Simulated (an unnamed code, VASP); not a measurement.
I: VASP beside the unnamed code

```
I
1.0
     0.00000    2.36560    3.90984
     2.19225    0.00000    3.90984
     2.19225    2.36560    0.00000
I
1
Direct
  0.00000 0.00000 0.00000
```

Alike in both runs: task relaxation of cell and atoms; functional PBE; k mesh 9 × 9 × 9; occupations fermi-dirac, width 0.05 eV; no spin polarisation.

|  | VASP | unnamed code |
| --- | --- | --- |
| version | VASP 6.6.1 | unnamed code |
| potentials or method | VASP PAW PBE potentials, release 64 (I), cutoff 600 eV | all-electron LAPW, scalar-relativistic |

```tsv
	VASP	unnamed code	unnamed code less VASP
gap on the k mesh at the Fermi level, each at its own relaxed structure (eV)	none	none	-
relaxed volume (Å³/atom)	47.83	48.37	+0.533
relaxed cell length with the largest relative difference (Å)	5.112	5.157	+0.0449
```

A gap of «none» marks a metal or a gap that the smearing closes. The unnamed code ran all-electron here, and VASP with PAW potentials.

Spin-orbit coupling is off throughout. Noted on VASP's run: the volume moved by over 15 %. Noted on the unnamed code's run: the volume moved by over 15 %.

Cost of the runs:

|  | VASP | unnamed code |
| --- | --- | --- |
| wall time | not given | 44 s |
| run on | 1 core | 1 thread |
| processor | Intel Xeon Platinum 8488C (Sapphire Rapids) | AMD EPYC 7R43 (Zen 3) |
| launch command | `mpirun -np 1 vasp_std > vasp.out` | `dft run input.yaml --threads 1 --pin off --max-ram 3072MiB --backend cpu --events-out ev --progress --plain --runs-dir out` |

Each time is that of a single run on a host shared with other jobs, which can slow it. The unnamed code's time covers its whole relaxation, of 9 steps. The unnamed code was a development build. These times show the scale of the cost.
